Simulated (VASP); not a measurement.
Bi, 2 atoms in the cell. It takes space group Fd-3m (No. 227, cubic). The conventional cell has a = 5.230 Å, b = 5.230 Å, c = 5.230 Å, α = 90.00°, β = 90.00°, γ = 90.00°. Bi (site symmetry -43m) has 4 Bi at 2.26 Å within 3.0 Å. This isn't the form of Bi at room conditions, which is rhombohedral.

- Program: VASP 6.6.1
- Task: single point
- Functional: LDA
- Potentials or basis: VASP PAW LDA potentials, release 64 (Bi_d)
- Cutoff: 500 eV
- k mesh: 11 × 11 × 11
- Occupations: fermi-dirac, width 0.08 eV
- Spin: no spin polarisation
- Dipole correction: no
- Further INCAR settings: ALGO = Normal; EDIFF = 1e-06; NBANDS = 22

Potentials or basis: VASP PAW LDA potentials, release 64 (Bi_d).

Launch:

```bash
$ cat potpaw_LDA.64/Bi_d/POTCAR > POTCAR
$ mpirun -np 1 vasp_std > vasp.out
```

Hardware: 1 thread of Intel(R) Xeon(R) Processor (Emerald Rapids), on a shared host.

Estimate the wall time of this run.

Run time: 31 s on 1 thread of Intel(R) Xeon(R) Processor (Emerald Rapids) (shared host), peak memory 0.16 GiB. Counts: scf iterations 11, k points 56.
